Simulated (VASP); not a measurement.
# Co (Pm-3m) in VASP: further runs

Runs on Co. Level: r2SCAN. Tasks: single point.

Program: VASP 6.6.1. These are calculated values, not measurements. Logs are shortened: lines on timing, memory, paths and dates and some standing lists are left out, and cuts for length are marked.

## (1) The cell of the first run

Symmetry: Pm-3m, No. 221, cubic system. Conventional cell: a = 2.190 Å, b = 2.190 Å, c = 2.190 Å, α = 90.00°, β = 90.00°, γ = 90.00°. Within 2.9 Å of Co (site symmetry m-3m) lie 6 Co at 2.19 Å.

## (2) Single point, r2SCAN (volume scaled by 0.92)

Contents of POSCAR:

```
Co
1.0
    2.1904389593      0.0000000000      0.0000000000
    0.0000000000      2.1904389593      0.0000000000
    0.0000000000      0.0000000000      2.1904389593
Co
1
Direct
    0.0000000000      0.0000000000      0.0000000000
```

Contents of INCAR.step1:

```
ALGO = Normal ; EDIFF = 1E-4
ENCUT = 520 ; GGA = PE
ISMEAR = -1 ; LASPH = True
LCHARG = False ; LREAL = False
LWAVE = True ; NBANDS = 10
NELM = 60 ; PREC = Accurate
SIGMA = 0.1
```

Contents of INCAR.step2:

```
ALGO = Normal ; EDIFF = 1E-6
ENCUT = 520 ; ISIF = 2
ISMEAR = -1 ; ISTART = 1
LASPH = True ; LCHARG = False
LMIXTAU = True ; LREAL = False
LWAVE = False ; METAGGA = R2SCAN
NBANDS = 10 ; NELM = 60
PREC = Accurate ; SIGMA = 0.1
```

Contents of KPOINTS:

```
k-points
0
Gamma
  16 16 16
```

Potentials or basis: VASP PAW PBE potentials, release 64 (Co).

Launch:

```bash
$ cat potpaw_PBE.64/Co/POTCAR > POTCAR
$ cp INCAR.step1 INCAR
$ mpirun -np 1 vasp_std > vasp.out
$ cp INCAR.step2 INCAR
$ mpirun -np 1 vasp_std > vasp.out
```

OUTCAR:

```text
EDIFF = 1E-6
   ENCUT = 520
   ISIF = 2
   ISMEAR = -1
   ISTART = 1
   LASPH = True
   LREAL = False
   METAGGA = R2SCAN
   NELM = 60
   PREC = Accurate

 ion  position               nearest neighbor table
   1  0.000  0.000  0.000-

  LATTYP: Found a simple cubic cell.
 ALAT       =     2.1904389593

  Lattice vectors:

 A1 = (   2.1904389593,   0.0000000000,   0.0000000000)
 A2 = (   0.0000000000,   2.1904389593,   0.0000000000)
 A3 = (   0.0000000000,   0.0000000000,   2.1904389593)

Analysis of symmetry for initial positions (statically):
=====================================================================
 Subroutine PRICEL returns:
 Original cell was already a primitive cell.

 Routine SETGRP: Setting up the symmetry group for a
 simple cubic supercell.

 Subroutine GETGRP returns: Found 48 space group operations
 (whereof 48 operations were pure point group operations)
 out of a pool of 48 trial point group operations.

The static configuration has the point symmetry O_h .

Analysis of symmetry for dynamics (positions and initial velocities):
=====================================================================
 Subroutine PRICEL returns:
 Original cell was already a primitive cell.

 Routine SETGRP: Setting up the symmetry group for a
 simple cubic supercell.

 Subroutine GETGRP returns: Found 48 space group operations
 (whereof 48 operations were pure point group operations)
 out of a pool of 48 trial point group operations.

The dynamic configuration has the point symmetry O_h .

 Subroutine INISYM returns: Found 48 space group operations
 (whereof 48 operations are pure point group operations),
 and found     1 'primitive' translations

----------------------------------------------------------------------------------------

                                     Primitive cell

  volume of cell :      10.5098

  direct lattice vectors                    reciprocal lattice vectors
     2.190438959  0.000000000  0.000000000     0.456529499  0.000000000  0.000000000
     0.000000000  2.190438959  0.000000000     0.000000000  0.456529499  0.000000000
     0.000000000  0.000000000  2.190438959     0.000000000  0.000000000  0.456529499

  length of vectors
     2.190438959  2.190438959  2.190438959     0.456529499  0.456529499  0.456529499

  position of ions in fractional coordinates (direct lattice)
     0.000000000  0.000000000  0.000000000

[... 73 lines left out ...]
   ENCUT  =  520.0 eV  38.22 Ry    6.18 a.u.   4.07  4.07  4.07*2*pi/ulx,y,z
   NELM   =     60;   NELMIN=  2; NELMDL=  0     # of ELM steps
   EDIFF  = 0.1E-05   stopping-criterion for ELM
   LREAL  =      F    real-space projection
   EDIFFG = 0.1E-04   stopping-criterion for IOM
   NSW    =      0    number of steps for IOM
   IBRION =     -1    ionic relax: 0-MD 1-quasi-New 2-CG
   NFREE  =      0    steps in history (QN), initial steepest desc. (CG)
   ISIF   =      2    stress and relaxation
   ISYM   =      2    0-nonsym 1-usesym 2-fastsym
   POTIM  = 0.5000    time-step for ionic-motion
   TEBEG  =    0.0;   TEEND  =   0.0 temperature during run
   PSTRESS=    0.0 pullay stress
   NELECT =       9.0000    total number of electrons
   NUPDOWN=      -1.0000    fix difference up-down
   EMIN   =  10.00;   EMAX   =-10.00  energy-range for DOS
   EFERMI =   0.00;   METHOD = LEGACY
   ISMEAR =    -1;   SIGMA  =   0.10  broadening in eV -4-tet -1-fermi 0-gaus
   EFERMI_NEDOS =   21; number of points for ismear=-14 and -15
   IALGO  =     38    algorithm
   IMIX   =      4    mixing-type and parameters
     AMIX     =   0.40;   BMIX     =  1.00
     AMIX_MAG =   1.60;   BMIX_MAG =  1.00
  volume/ion in A,a.u.               =      10.51        70.92
  Fermi-wavevector in a.u.,A,eV,Ry     =   1.554621  2.937808 32.883190  2.416846
  Thomas-Fermi vector in A             =   2.658681
   LORBIT       =      0    0 simple, 1 ext, 2 COOP (PROOUT), +10 PAW based schemes
   METAGGA = R2SCAN    functional components
   LHFCALC =     F    Hartree Fock is set to
   AEXX    =    0.0000 exact exchange contribution
   IVDW    =     0    specifies the selected vdW correction
   LEPSILON=     F    determine dielectric tensor
   LRPA    =     F    only Hartree local field effects (RPA)
 non-spin polarized calculation
  energy-cutoff  :      520.00
  volume of cell :       10.51
 maximum number of plane-waves:       300
   NGX =  9   NGY =  9   NGZ =  9

 number of electron       9.0000014 magnetization

 Free energy of the ion-electron system (eV)
  ---------------------------------------------------
  ext. energy  EPLUGINS =         0.00000000
  ---------------------------------------------------
  free energy    TOTEN  =       -11.81702780 eV

  energy without entropy =      -11.73813644  energy(sigma->0) =      -11.77758212

 E-fermi :  10.6751     XC(G=0): -14.6021

 val. band max:       10.6722852252   @ k =   0.5000   0.4375   0.3125
 cond. band min:      10.6766666730   @ k =   0.1875   0.0625   0.0625
 fundamental gap:      0.0043814478
 Fermi energy:        10.6751021925

 k-point     1 :       0.0000    0.0000    0.0000
  band No.  band energies     occupation
      1       1.3049      2.00000
      2       6.2469      2.00000
      3       6.2469      2.00000
      4      11.2718      0.00511
      5      11.2718      0.00511
      6      11.2718      0.00511
      7      33.7006      0.00000
      8      33.7006      0.00000
      9      33.7006      0.00000
     10      37.8296      0.00000
[... 287 lines left out ...]
 k-point    24 :       0.5000    0.1250    0.0000
  band No.  band energies     occupation
      1       6.5953      2.00000
      2       7.3101      2.00000
      3       7.7027      2.00000
      4       9.6902      1.99989
      5      11.1906      0.01148
      6      11.3024      0.00377
      7      16.6160      0.00000
      8      34.8039      0.00000
      9      38.5642      0.00000
     10      40.0501      0.00000

 [... further k-points ...]
[... 5 lines left out ...]
  --------------------------------------------------------------------------------------
  -------------------------------------------------------------------------------------
  Total        1.3419983      1.3419983      1.3419983      0.0000000      0.0000000     -0.0000000
  in kB      204.5827835    204.5827835    204.5827835      0.0000000      0.0000000     -0.0000000
  external PRESSURE =     204.5827835 kB  Pullay stress =       0.0000000 kB

 VOLUME and BASIS-vectors are now :
 -----------------------------------------------------------------------------
  energy-cutoff  :      520.00
  volume of cell :       10.51
      direct lattice vectors                 reciprocal lattice vectors
     2.190438959  0.000000000  0.000000000     0.456529499  0.000000000  0.000000000
     0.000000000  2.190438959  0.000000000     0.000000000  0.456529499  0.000000000
     0.000000000  0.000000000  2.190438959     0.000000000  0.000000000  0.456529499

 POSITION                                       TOTAL-FORCE (eV/Angst)
 -----------------------------------------------------------------------------------
      0.00000      0.00000      0.00000         0.000000      0.000000      0.000000
 -----------------------------------------------------------------------------------
    total drift:                               -0.000000      0.000000      0.000000

  FREE ENERGIE OF THE ION-ELECTRON SYSTEM (eV)
  ---------------------------------------------------
  free  energy   TOTEN  =       -11.8170278001 eV

  energy  without entropy=      -11.7381364449  energy(sigma->0) =      -11.77758212
```

It took 44 s on 1 thread of AMD EPYC 7R13 (Zen 3), shared host; peak memory 0.1 GiB.

What came out:

```
Free energy : -11.8170 eV
Pressure    : 20.5 GPa
```

Caveat: the PAW data sets were made with another functional, which shifts forces and pressure a little; the run has no spin polarisation.

## (3) Single point, r2SCAN (volume scaled by 0.96)

Contents of POSCAR:

```
Co
1.0
    2.2217351727      0.0000000000      0.0000000000
    0.0000000000      2.2217351727      0.0000000000
    0.0000000000      0.0000000000      2.2217351727
Co
1
Direct
    0.0000000000      0.0000000000      0.0000000000
```

Contents of INCAR.step1:

```
PREC = Accurate
ENCUT = 520
ISMEAR = -1
SIGMA = 0.1
LREAL = False
LASPH = True
NELM = 100
NBANDS = 10
GGA = PE
ALGO = Normal
EDIFF = 1E-4
LWAVE = True
LCHARG = False
```

Contents of INCAR.step2:

```
PREC = Accurate
ENCUT = 520
EDIFF = 1E-6
ISMEAR = -1
SIGMA = 0.1
LREAL = False
LASPH = True
NELM = 100
ALGO = Normal
ISIF = 2
LWAVE = False
LCHARG = False
METAGGA = R2SCAN
LMIXTAU = True
NBANDS = 10
ISTART = 1
```

Contents of KPOINTS:

```
regular mesh
0
Gamma
  16 16 16
```

Potentials or basis: VASP PAW PBE potentials, release 64 (Co).

Launch:

```bash
$ cat potpaw_PBE.64/Co/POTCAR > POTCAR
$ cp INCAR.step1 INCAR
$ mpirun -np 1 vasp_std > vasp.out
$ cp INCAR.step2 INCAR
$ mpirun -np 1 vasp_std > vasp.out
```

It took 63 s on 1 thread of AMD EPYC 7R13 (Zen 3), shared host; peak memory 0.1 GiB.

It converged, with:

| Property | Result |
| --- | --- |
| Free energy | -11.8599 eV |
| Pressure | 8.9 GPa |

Levels at points of the mesh, in eV from the Fermi level:
```
           k point  band 1  band 2  band 3  band 4  band 5  band 6  band 7  band 8  band 9
(0.00, 0.00, 0.00)   -9.07   -4.17   -4.17    0.56    0.56    0.56   22.45   22.45   22.45
(0.50, 0.00, 0.00)   -4.31   -3.53   -1.43   -0.97   -0.97    0.69    5.60   26.27   29.99
(0.50, 0.50, 0.00)   -5.16   -2.95   -0.65   -0.65    1.59    6.14    6.14   12.97   15.02
(0.50, 0.50, 0.50)   -3.78   -3.78   -3.78    1.67    1.67   14.41   14.41   14.41   14.42
```

Caveat: the PAW data sets were made with another functional, which shifts forces and pressure a little; the run has no spin polarisation. Spin polarisation is off, so any magnetic state and its effect on volume and gap are missing.
